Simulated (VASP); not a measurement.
Wanted: the native input for a VASP 6.6.1 run.

```yaml
Task: single point
Functional: PBE
Potentials_or_basis: VASP PAW PBE potentials, release 64 (Ru_pv, C)
Cutoff: 520 eV
k_mesh: 2 × 2 × 2
Occupations: methfessel-paxton, width 0.1 eV
Spin: no spin polarisation
Dipole_correction: no
Further_INCAR_settings: LREAL = Auto; ALGO = Normal; EDIFF = 1e-07; NBANDS = 278
```

The structure of Ru36C (a cell with a defect) lies in POSCAR:

```
Ru36C
1.0
    8.1680144700      0.0000000900      0.0000000000
   -4.0840073100      7.0737079900      0.0000000000
    0.0000000000      0.0000000000      8.5740128100
Ru C
36 1
Direct
    0.0957768221      0.2147955013      0.1187840878
    0.2145191822      0.0960650740      0.3802831160
    0.1094876014      0.2216540519      0.6264543526
    0.2213692028      0.1097842583      0.8726050282
    0.1096446664      0.5571216766      0.1207865691
    0.2145107031      0.4522592891      0.3802721946
    0.1087103428      0.5580458080      0.6305640083
    0.2213635052      0.4453994537      0.8726109349
    0.1096535349      0.8863315655      0.1207767744
    0.2184480768      0.7761244408      0.3717807539
    0.1087138015      0.8844751825      0.6305717672
    0.2238798080      0.7788317269      0.8749246220
    0.4519708749      0.2147868859      0.1187756424
    0.5568332871      0.1099313205      0.3782811090
    0.4451058517      0.2216483923      0.6264541521
    0.5577598167      0.1089927094      0.8684995620
    0.4519677718      0.5709918978      0.1187890462
    0.5707047091      0.4522487268      0.3802761962
    0.4451009706      0.5572647830      0.6264576503
    0.5569643230      0.4453878154      0.8725994133
    0.4480207317      0.8909093544      0.1272897090
    0.5568467929      0.7807087806      0.3782796989
    0.4426117638      0.8882063100      0.6241206684
    0.5577637770      0.7825730904      0.8684955044
    0.7758386083      0.2187280395      0.1272818831
    0.8860511111      0.1099232395      0.3782731484
    0.7785478274      0.2241448139      0.6241179451
    0.8841850533      0.1089952596      0.8684985102
    0.7804250637      0.5571091284      0.1207611197
    0.8906379397      0.4483173702      0.3717816689
    0.7822763547      0.5580412871      0.6305726415
    0.8879332518      0.4428850998      0.8749226097
    0.7758472223      0.8909118166      0.1272774144
    0.8906509066      0.7761124559      0.3717775559
    0.7785580621      0.8882030281      0.6241201486
    0.8879290465      0.7788454514      0.8749379164
    0.3332447343      0.3335242375      0.2495241437
```

One way to write it, as run:

INCAR

```
ALGO = Normal
EDIFF = 1E-7
ENCUT = 520
GGA = PE
ISIF = 2
ISMEAR = 1
LASPH = T
LCHARG = F
LREAL = Auto
LUSENCCL = F
LWAVE = F
NBANDS = 278
NELM = 60
PREC = Accurate
SIGMA = 0.1
```

KPOINTS

```
k-points
0
Gamma
  2 2 2
```

Potentials or basis: VASP PAW PBE potentials, release 64 (Ru_pv, C).

Launch:

```console
$ cat potpaw_PBE.64/Ru_pv/POTCAR potpaw_PBE.64/C/POTCAR > POTCAR
$ mpirun -np 1 vasp_std > vasp.out
```

Results of the run:

The pressure is 5.9 GPa. The largest force is 0.013 eV/Å and the band gap on the k mesh is zero (bands 254 and 255 overlap by 0.30 eV).

Caveat: the k points lie up to 0.44 Å⁻¹ apart.

It took 9.4 min on 1 × NVIDIA H100 80GB with 1 thread of AMD EPYC 7R13 Processor (Zen 3) (shared host), peak memory 1.9 GiB.
